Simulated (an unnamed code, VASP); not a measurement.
**One calculation of TiB2, two programs**

The input INCAR:

```
SYSTEM = TiB2
PREC = Accurate ; ENCUT = 520
EDIFF = 1E-6 ; ISMEAR = -1
SIGMA = 0.08 ; LREAL = .FALSE.
LASPH = .TRUE. ; NELM = 100
ALGO = Normal ; ISIF = 2
LWAVE = .FALSE. ; LCHARG = .FALSE.
GGA = PE ; NBANDS = 16
```

KPOINTS

```
Automatic mesh
0
G
  15 15 13
  0 0 0
```

POSCAR

```
TiB2
1.0
    3.0291982016      0.0302919820      0.0302919820
   -1.4883654748      2.6082166047      0.0110876350
    0.0322840000      0.0322840000      3.2284000000
Ti B
1 2
Direct
    0.0000000000      0.0000000000      0.0000000000
    0.3333333333      0.6666666667      0.5000000000
    0.6666666667      0.3333333333      0.5000000000
```

Input for the unnamed code:

```yaml
crystal:
  lattice:
    - [3.0291982016, 0.030291982, 0.030291982]
    - [-1.4883654748, 2.6082166047, 0.011087635]
    - [0.032284, 0.032284, 3.2284]
  atoms:
    - { symbol: Ti, position: [0.0, 0.0, 0.0] }
    - { symbol: B, position: [0.3333333333, 0.6666666667, 0.5] }
    - { symbol: B, position: [0.6666666667, 0.3333333333, 0.5] }
kpoints:
  mp_grid: { grid: [15, 15, 13] }
  band_path:
    path:
      - [0.0, 0.0, 0.0]
      - [0.0, -0.5, 0.0]
      - [0.0, 0.0, 0.5]
      - [0.0, 0.0, 0.0]
      - [-0.5, 0.0, 0.0]
      - [-0.5, 0.5, -0.5]
      - [0.0, 0.0, 0.0]
      - [-0.5, 0.0, -0.5]
      - [-0.5, 0.5, 0.0]
    npoints: 5
scf:
  occupations: { method: fermi_dirac, width: 0.08 }
hamiltonian:
  xc: pbe
  pseudopotentials: { kind: all_electron, lapw: { basis_error: 0.001 } }
output:
  forces: true
  stress: true
  eigenvalues: true
```

Change from the starting cell: equal xy, yz and zx shear strains of +2 %.

Alike in both runs: task single point; functional PBE; k mesh 15 × 15 × 13; occupations fermi-dirac, width 0.08 eV; no spin polarisation.

```csv
,VASP,unnamed code
version,VASP 6.6.1,unnamed code
potentials or method,"VASP PAW PBE potentials, release 64 (Ti_sv, B), cutoff 520 eV","all-electron LAPW, scalar-relativistic"
```

```csv
,VASP,unnamed code,unnamed code less VASP
pressure (GPa),0.8,0.6,-0.21
"traceless stress, the component that is largest in VASP (GPa)",-5.77,-5.77,+0.001
rms of the force components (eV/Å),0.033,0.032,-0.0007
```

Atom by atom the forces differ by 0.001 eV/Å (rms over components). The unnamed code ran all-electron here, and VASP with PAW potentials.

Cost of the runs:

- unnamed code: 190 s of wall time on 1 thread of an Arm Neoverse V2, started by `dft run input.yaml --threads 1 --pin off --max-ram 6144MiB --backend cpu --events-out ev --progress --plain --runs-dir out`.

Each time is that of a single run on a host shared with other jobs, which can slow it. A run may also have computed things that aren't shown. The unnamed code was a development build. These times show the scale of the cost.
